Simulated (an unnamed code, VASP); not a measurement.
**One calculation of CaS, two programs**

```
Ca S
1.0
     0.00000    2.88961    2.88961
     2.88961    0.00000    2.88961
     2.88961    2.88961    0.00000
Ca S
1 1
Direct
  0.00000 0.00000 0.00000
  0.50000 0.50000 0.50000
```

Change from the starting cell: volume scaled by 1.05, crystal datasets.

Alike in both runs: task electric field gradients; functional PBE; k mesh 7 × 7 × 7; occupations fermi-dirac, width 0.01 eV; no spin polarisation.

|  | VASP | unnamed code |
| --- | --- | --- |
| version | VASP 6.6.1 | unnamed code |
| potentials or method | VASP PAW PBE potentials, release 64 (Ca_sv, S), cutoff 400 eV | all-electron PAW with datasets made for the crystal, scalar-relativistic |

```csv
,VASP,unnamed code,unnamed code less VASP
gap on the k mesh at the Fermi level (eV),2.51,2.52,+0.005
pressure (GPa),-1.7,-1.9,-0.15
```

The unnamed code ran all-electron here, and VASP with PAW potentials.

Run times:

- unnamed code: 2.4 s of wall time on 1 thread of an Intel Xeon Platinum 8488C (Sapphire Rapids), started by `dft run input.yaml --threads 1 --pin off --max-ram 2048MiB --backend cpu --events-out ev --progress --plain --runs-dir out`.

Each time is that of a single run on a shared host, so it is rough. A time includes anything else that the run computed. The unnamed code was a development build. These times show the scale of the cost.
